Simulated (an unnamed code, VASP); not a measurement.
One calculation of Te, two programs

```xyz
2
Lattice="0.0000 2.7533 2.7533 2.7533 0.0000 2.7533 2.7533 2.7533 0.0000" Properties=species:S:1:pos:R:3 pbc="T T T"
Te   -0.6883   -0.6883   -0.6883
Te    0.6883    0.6883    0.6883
```

Change from the starting cell: volume scaled by 0.45, PAW files, core large.

Alike in both runs: task single point; functional PBE; k mesh 10 × 10 × 10; occupations fermi-dirac, width 0.1 eV; no spin polarisation.

|  | VASP | unnamed code |
| --- | --- | --- |
| version | VASP 6.6.1 | unnamed code |
| potentials or method | VASP PAW PBE potentials, release 64 (Te) | PAW with other files of the unnamed code's library (core large), scalar-relativistic |
| plane-wave cutoff (eV) | 520 | 420 |
| valence electrons in the cell | 12 | 12 |

|  | VASP | unnamed code | unnamed code less VASP |
| --- | --- | --- | --- |
| pressure (GPa) | 117.3 | 115.9 | -1.36 |

Both programs put the cell under a high pressure, so it lies far from rest at this level. The unnamed code's warnings: datasets by core.

Spin-orbit coupling is off throughout. Noted on VASP's run: the cell as given lies far from equilibrium.

Cost of the runs:

|  | VASP | unnamed code |
| --- | --- | --- |
| wall time | not given | 0.72 s |
| run on | 1 core | 1 thread |
| processor | Intel Xeon Platinum 8259CL (Skylake/Cascade Lake) | Intel Xeon 6975P-C (Granite Rapids) |
| launch command | `mpirun -np 1 vasp_std > vasp.out` | `dft run input.yaml --threads 1 --pin off --max-ram 2048MiB --backend cpu --events-out ev --progress --plain --runs-dir out` |

Each run was timed once on a host shared with other jobs, which can slow it. A time includes anything else that the run computed. The unnamed code was a development build. These times show the scale of the cost.
